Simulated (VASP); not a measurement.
# Al6O (Im-3) in VASP: relaxation of cell and atoms with PBE

Aim: the relaxation of cell and atoms of Al6O with PBE.

All numbers are computed with VASP 6.6.1; they aren't measurements. Logs are shortened: lines on timing, memory, paths and dates and some standing lists are left out, and cuts for length are marked.

### Step 1. The cell of the first run

It takes space group Im-3 (No. 204, cubic). Conventional cell: a = 5.916 Å, b = 5.916 Å, c = 5.916 Å, α = 90.00°, β = 90.00°, γ = 90.00°. Al (site symmetry mm2) has 5 Al at 2.12 to 2.50 Å within 2.8 Å. O (site symmetry m-3) has 24 Al at 3.21 to 3.41 Å within 4.2 Å.

The cell was generated, and may not be a known phase.

### Step 2. Relaxation of cell and atoms, PBE

File INCAR:

```
SYSTEM = Al6O
PREC = Accurate ; ENCUT = 600
EDIFF = 1E-7 ; ISMEAR = 0
SIGMA = 0.2 ; LREAL = .FALSE.
LASPH = .TRUE. ; NELM = 120
ALGO = Normal ; ISIF = 3
LWAVE = .FALSE. ; LCHARG = .FALSE.
GGA = PE ; IBRION = 2
NSW = 36 ; EDIFFG = -0.08
GGA_COMPAT = .FALSE. ; NELMIN = 4
```

File KPOINTS:

```
regular mesh
0
G
  4 4 4
  0 0 0
```

File POSCAR:

```
Al6O
1.0
   -2.9579742700      2.9579742700      2.9579742700
    2.9579742700     -2.9579742700      2.9579742700
    2.9579742700      2.9579742700     -2.9579742700
Al O
6 1
Direct
    0.5000000000      0.7116272300      0.2116272300
    0.5000000000      0.2883727700      0.7883727700
    0.2116272300      0.5000000000      0.7116272300
    0.7883727700      0.5000000000      0.2883727700
    0.7116272300      0.2116272300      0.5000000000
    0.2883727700      0.7883727700      0.5000000000
    0.0000000000      0.0000000000      0.0000000000
```

Potentials or basis: VASP PAW PBE potentials, release 64 (Al, O).

The run is started by

```sh
cat potpaw_PBE.64/Al/POTCAR potpaw_PBE.64/O/POTCAR > POTCAR
mpirun -np 1 vasp_std > vasp.out
```

OUTCAR:

```text
SYSTEM = Al6O
   PREC = Accurate
   ENCUT = 600
   EDIFF = 1E-7
   ISMEAR = 0
   LREAL = .FALSE.
   LASPH = .TRUE.
   NELM = 120
   ISIF = 3
   GGA = PE
   IBRION = 2
   NSW = 36
   EDIFFG = -0.08
   NELMIN = 4

 ion  position               nearest neighbor table
   1  0.500  0.712  0.212-   4 2.12   5 2.12   6 2.12   3 2.12   2 2.50
   2  0.500  0.288  0.788-   3 2.12   5 2.12   6 2.12   4 2.12   1 2.50
   3  0.212  0.500  0.712-   2 2.12   6 2.12   5 2.12   1 2.12   4 2.50
   4  0.788  0.500  0.288-   1 2.12   5 2.12   6 2.12   2 2.12   3 2.50
   5  0.712  0.212  0.500-   2 2.12   3 2.12   4 2.12   1 2.12   6 2.50
   6  0.288  0.788  0.500-   1 2.12   2 2.12   3 2.12   4 2.12   5 2.50
   7  0.000  0.000  0.000-

  LATTYP: Found a body centered cubic cell.
 ALAT       =     5.9159485400

  Lattice vectors:

 A1 = (  -2.9579742700,   2.9579742700,   2.9579742700)
 A2 = (   2.9579742700,  -2.9579742700,   2.9579742700)
 A3 = (   2.9579742700,   2.9579742700,  -2.9579742700)

Analysis of symmetry for initial positions (statically):
=====================================================================
 Subroutine PRICEL returns:
 Original cell was already a primitive cell.

 Routine SETGRP: Setting up the symmetry group for a
 body centered cubic supercell.

 Subroutine GETGRP returns: Found 24 space group operations
 (whereof 24 operations were pure point group operations)
 out of a pool of 48 trial point group operations.

The static configuration has the point symmetry T_h .

Analysis of symmetry for dynamics (positions and initial velocities):
=====================================================================
 Subroutine PRICEL returns:
 Original cell was already a primitive cell.

 Routine SETGRP: Setting up the symmetry group for a
 body centered cubic supercell.

 Subroutine GETGRP returns: Found 24 space group operations
 (whereof 24 operations were pure point group operations)
 out of a pool of 48 trial point group operations.

The dynamic configuration has the point symmetry T_h .

 Subroutine INISYM returns: Found 24 space group operations
 (whereof 24 operations are pure point group operations),
 and found     1 'primitive' translations

----------------------------------------------------------------------------------------

                                     Primitive cell

  volume of cell :     103.5245

  direct lattice vectors                    reciprocal lattice vectors
    -2.957974270  2.957974270  2.957974270     0.000000000  0.169034601  0.169034601
     2.957974270 -2.957974270  2.957974270     0.169034601  0.000000000  0.169034601
     2.957974270  2.957974270 -2.957974270     0.169034601  0.169034601  0.000000000

  length of vectors
     5.123361723  5.123361723  5.123361723     0.239051025  0.239051025  0.239051025

  position of ions in fractional coordinates (direct lattice)
     0.500000000  0.711627230  0.211627230
     0.500000000  0.288372770  0.788372770
     0.211627230  0.500000000  0.711627230
     0.788372770  0.500000000  0.288372770
     0.711627230  0.211627230  0.500000000
     0.288372770  0.788372770  0.500000000
     0.000000000  0.000000000  0.000000000

  ion indices of the primitive-cell ions
   primitive index   ion index
                 1           1
                 2           2
                 3           3
                 4           4
                 5           5
                 6           6
                 7           7

----------------------------------------------------------------------------------------

 KPOINTS: regular mesh

Automatic generation of k-mesh.
 Grid dimensions read from file:
 generate k-points for:    4    4    4

 Generating k-lattice:

  Cartesian coordinates                     Fractional coordinates (reciprocal lattice)
     0.000000000  0.042258650  0.042258650     0.250000000  0.000000000  0.000000000
     0.042258650  0.000000000  0.042258650     0.000000000  0.250000000  0.000000000
     0.042258650  0.042258650  0.000000000     0.000000000  0.000000000  0.250000000

  Length of vectors
     0.059762756  0.059762756  0.059762756

  Shift w.r.t. Gamma in fractional coordinates (k-lattice)
     0.000000000  0.000000000  0.000000000

 Subroutine IBZKPT returns following result:
 ===========================================

 Found      8 irreducible k-points:

 Following reciprocal coordinates:
            Coordinates               Weight
  0.000000  0.000000  0.000000      1.000000
  0.250000  0.000000  0.000000     12.000000
  0.500000  0.000000  0.000000      6.000000
  0.250000  0.250000  0.000000     24.000000
  0.250000  0.250000  0.250000      2.000000
 -0.250000  0.250000  0.250000      6.000000
  0.500000  0.500000  0.250000     12.000000
  0.500000  0.500000  0.500000      1.000000
   k-points           NKPTS =      8   k-points in BZ     NKDIM =      8   number of bands    NBANDS=     16
   number of dos      NEDOS =    301   number of ions     NIONS =      7
   total plane-waves  NPLWV =  74088
   dimension x,y,z NGX =    42 NGY =   42 NGZ =   42
   dimension x,y,z NGXF=    84 NGYF=   84 NGZF=   84
   ions per type =               6   1
   NGX,Y,Z   is equivalent  to a cutoff of  13.63, 13.63, 13.63 a.u.
   NGXF,Y,Z  is equivalent  to a cutoff of  27.26, 27.26, 27.26 a.u.
 SYSTEM =  Al6O
   PREC   = accura    normal or accurate (medium, high low for compatibility)
   ISTART =      0    job   : 0-new  1-cont  2-samecut
   ICHARG =      2    charge: 1-file 2-atom 10-const
   ISPIN  =      1    spin polarized calculation?
   LNONCOLLINEAR =      F non collinear calculations
   LSORBIT =      F    spin-orbit coupling
   LASPH  =      T    aspherical Exc in radial PAW
   ENCUT  =  600.0 eV  44.10 Ry    6.64 a.u.  10.23 10.23 10.23*2*pi/ulx,y,z
   NELM   =    120;   NELMIN=  4; NELMDL= -5     # of ELM steps
   EDIFF  = 0.1E-06   stopping-criterion for ELM
   LREAL  =      F    real-space projection
   EDIFFG = -.8E-01   stopping-criterion for IOM
   NSW    =     36    number of steps for IOM
   IBRION =      2    ionic relax: 0-MD 1-quasi-New 2-CG
   NFREE  =      1    steps in history (QN), initial steepest desc. (CG)
   ISIF   =      3    stress and relaxation
   ISYM   =      2    0-nonsym 1-usesym 2-fastsym
   POTIM  = 0.5000    time-step for ionic-motion
   TEBEG  =    0.0;   TEEND  =   0.0 temperature during run
   PSTRESS=    0.0 pullay stress
   NELECT =      24.0000    total number of electrons
   NUPDOWN=      -1.0000    fix difference up-down
   EMIN   =  10.00;   EMAX   =-10.00  energy-range for DOS
   EFERMI =   0.00;   METHOD = LEGACY
   ISMEAR =     0;   SIGMA  =   0.20  broadening in eV -4-tet -1-fermi 0-gaus
   EFERMI_NEDOS =   21; number of points for ismear=-14 and -15
   IALGO  =     38    algorithm
   IMIX   =      4    mixing-type and parameters
     AMIX     =   0.40;   BMIX     =  1.00
     AMIX_MAG =   1.60;   BMIX_MAG =  1.00
  volume/ion in A,a.u.               =      14.79        99.80
  Fermi-wavevector in a.u.,A,eV,Ry     =   1.005690  1.900479 13.761104  1.011413
  Thomas-Fermi vector in A             =   2.138385
   LORBIT       =      0    0 simple, 1 ext, 2 COOP (PROOUT), +10 PAW based schemes
   GGA     = PE    functional components
   LHFCALC =     F    Hartree Fock is set to
   AEXX    =    0.0000 exact exchange contribution
   IVDW    =     0    specifies the selected vdW correction
   LEPSILON=     F    determine dielectric tensor
   LRPA    =     F    only Hartree local field effects (RPA)
 conjugate gradient relaxation of ions
 non-spin polarized calculation
 Gauss-broadening in eV      SIGMA  =   0.20
  energy-cutoff  :      600.00
  volume of cell :      103.52
 maximum number of plane-waves:      3484
 NGX is ok and might be reduce to    42

--------------------------------------- Ionic step        1  -------------------------------------------

 number of electron      24.0000001 magnetization

 Free energy of the ion-electron system (eV)
  ---------------------------------------------------
  ext. energy  EPLUGINS =         0.00000000
  ---------------------------------------------------
  free energy    TOTEN  =        -9.91533380 eV

  energy without entropy =       -9.83051354  energy(sigma->0) =       -9.87292367

 E-fermi :   6.8012     XC(G=0): -10.1165

 val. band max:        6.7984702953   @ k =   0.5000   0.0000   0.0000
 cond. band min:       6.8376405565   @ k =   0.5000   0.0000   0.0000
 fundamental gap:      0.0391702612
 Fermi energy:         6.8011822311

 k-point     1 :       0.0000    0.0000    0.0000
  band No.  band energies     occupation
      1      -9.0214      2.00000
      2      -4.0507      2.00000
      3       1.2779      2.00000
      4       1.2779      2.00000
      5       2.7402      2.00000
      6       2.7402      2.00000
[... 8 lines left out ...]
     15       7.8927      0.00000
     16       7.8927      0.00000
[... 358 lines left out ...]
 POSITION                                       TOTAL-FORCE (eV/Angst)
 -----------------------------------------------------------------------------------
      1.37984     -0.00000      3.55068        -0.401026     -0.000000      0.000000
      2.17084      3.55068      0.00000         0.401026      0.000000     -0.000000
      3.55068      1.37984      0.00000         0.000000     -0.401026     -0.000000
      0.00000      2.17084      3.55068         0.000000      0.401026      0.000000
      0.00000      3.55068      1.37984         0.000000      0.000000     -0.401026
      3.55068      0.00000      2.17084         0.000000     -0.000000      0.401026
      0.00000      0.00000     -0.00000         0.000000     -0.000000     -0.000000
 -----------------------------------------------------------------------------------
    total drift:                               -0.000000      0.000000      0.000000

  FREE ENERGIE OF THE ION-ELECTRON SYSTEM (eV)
  ---------------------------------------------------
  free  energy   TOTEN  =       -20.7750062290 eV

  energy  without entropy=      -20.6071594204  energy(sigma->0) =      -20.69108282

--------------------------------------- Ionic step        7  -------------------------------------------

 number of electron      24.0000009 magnetization

 Free energy of the ion-electron system (eV)
  ---------------------------------------------------
  ext. energy  EPLUGINS =         0.00000000
  ---------------------------------------------------
  free energy    TOTEN  =       -20.86851164 eV

  energy without entropy =      -20.70554391  energy(sigma->0) =      -20.78702777

 E-fermi :   2.5462     XC(G=0):  -8.1325

 val. band max:        2.5422045198   @ k =   0.5000   0.5000   0.2500
 cond. band min:       2.5929823727   @ k =   0.5000   0.0000   0.0000
 fundamental gap:      0.0507778529
 Fermi energy:         2.5462136274

 k-point     1 :       0.0000    0.0000    0.0000
  band No.  band energies     occupation
      1     -12.5255      2.00000
      2      -6.1394      2.00000
      3      -2.4453      2.00000
      4      -2.4453      2.00000
      5      -1.5205      2.00000
      6      -1.5205      2.00000
[... 8 lines left out ...]
     15       3.1296      0.00004
     16       3.1296      0.00004
[... 153 lines left out ...]
 POSITION                                       TOTAL-FORCE (eV/Angst)
 -----------------------------------------------------------------------------------
      1.31103     -0.00000      3.53164        -0.078586      0.000000     -0.000000
      2.22061      3.53164      0.00000         0.078586      0.000000     -0.000000
      3.53164      1.31103     -0.00000        -0.000000     -0.078586     -0.000000
      0.00000      2.22061      3.53164        -0.000000      0.078586     -0.000000
     -0.00000      3.53164      1.31103        -0.000000      0.000000     -0.078586
      3.53164      0.00000      2.22061        -0.000000      0.000000      0.078586
      0.00000      0.00000     -0.00000        -0.000000      0.000000     -0.000000
 -----------------------------------------------------------------------------------
    total drift:                               -0.000000     -0.000000     -0.000000

  FREE ENERGIE OF THE ION-ELECTRON SYSTEM (eV)
  ---------------------------------------------------
  free  energy   TOTEN  =       -20.8685116357 eV

  energy  without entropy=      -20.7055439056  energy(sigma->0) =      -20.78702777

 reached required accuracy - stopping structural energy minimisation
```

Wall time 4.8 min (1 thread of Intel Xeon 8481C, shared host); peak memory 0.26 GiB.

Results:

```
Free energy                           : -20.8685 eV
Relaxed volume                        : 25.17 Å³/atom
Relaxed cell                          : a = 6.117 Å, b = 6.117 Å, c = 6.117 Å, α = 109.47°, β = 109.47°, γ = 109.47°
Space group after relaxing (to 0.1 Å) : Im-3 (No. 204)
Energy gained by relaxing             : 1564.7 meV/atom
Ionic steps                           : 7
Pressure after relaxing               : 0.3 GPa
Largest force after relaxing          : 0.079 eV/Å
Band gap on the k mesh                : zero (bands 12 and 13 overlap by 1.26 eV)
```

Forces in eV/Å, atoms in the order of the input:
```
Al  -0.079  0.000  0.000
Al   0.079  0.000  0.000
Al   0.000 -0.079  0.000
Al   0.000  0.079  0.000
Al   0.000  0.000 -0.079
Al   0.000  0.000  0.079
O    0.000  0.000  0.000
```

The path:
| step | energy change (eV) | largest force (eV/Å) | pressure (GPa) | volume (Å³) |
| --- | --- | --- | --- | --- |
| 1 | 0.0000 | 2.3254 | 66.03 | 103.52 |
| 2 | -9.8484 | 0.1278 | -6.06 | 224.34 |
| 3 | -10.7956 | 0.4971 | 0.53 | 177.36 |
| 4 | -10.8064 | 0.4416 | -0.52 | 181.88 |
| 5 | -10.8057 | 0.4640 | -0.10 | 180.02 |
| 6 | -10.8597 | 0.4010 | -0.04 | 179.06 |
| 7 | -10.9532 | 0.0786 | 0.32 | 176.19 |

Final structure:
```
CELL_PARAMETERS angstrom
-3.53164 3.53164 3.53164
3.53164 -3.53164 3.53164
3.53164 3.53164 -3.53164
ATOMIC_POSITIONS crystal
Al 0.50000 0.68561 0.18561
Al 0.50000 0.31439 0.81439
Al 0.18561 0.50000 0.68561
Al 0.81439 0.50000 0.31439
Al 0.68561 0.18561 0.50000
Al 0.31439 0.81439 0.50000
O 0.00000 0.00000 0.00000
```

Levels at points of the mesh, in eV from the Fermi level:
| k point | band 9 | band 10 | band 11 | band 12 | band 13 | band 14 | band 15 | band 16 |
| --- | --- | --- | --- | --- | --- | --- | --- | --- |
| (0.00, 0.00, 0.00) | -1.04 | -1.04 | -0.59 | -0.59 | -0.59 | 0.58 | 0.58 | 0.58 |
| (0.50, 0.00, 0.00) | -1.64 | -0.91 | -0.48 | -0.28 | 0.05 | 0.07 | 1.20 | 1.84 |
| (0.50, 0.50, 0.50) | -0.63 | -0.63 | 0.66 | 0.66 | 0.66 | 1.62 | 1.62 | 1.62 |

Caveat: the k points lie up to 0.31 Å⁻¹ apart in the final cell, too coarse for converged energies and pressures of a metal; the volume moved by over 15 % at a fixed basis, so the end points are rough; the highest band is partly filled, so the run has too few bands; the relaxation stopped at a loose force limit of 0.08 eV/Å, so its end isn't a converged minimum.

The gap in the log of VASP goes by the Fermi energy; the results here count the filled bands.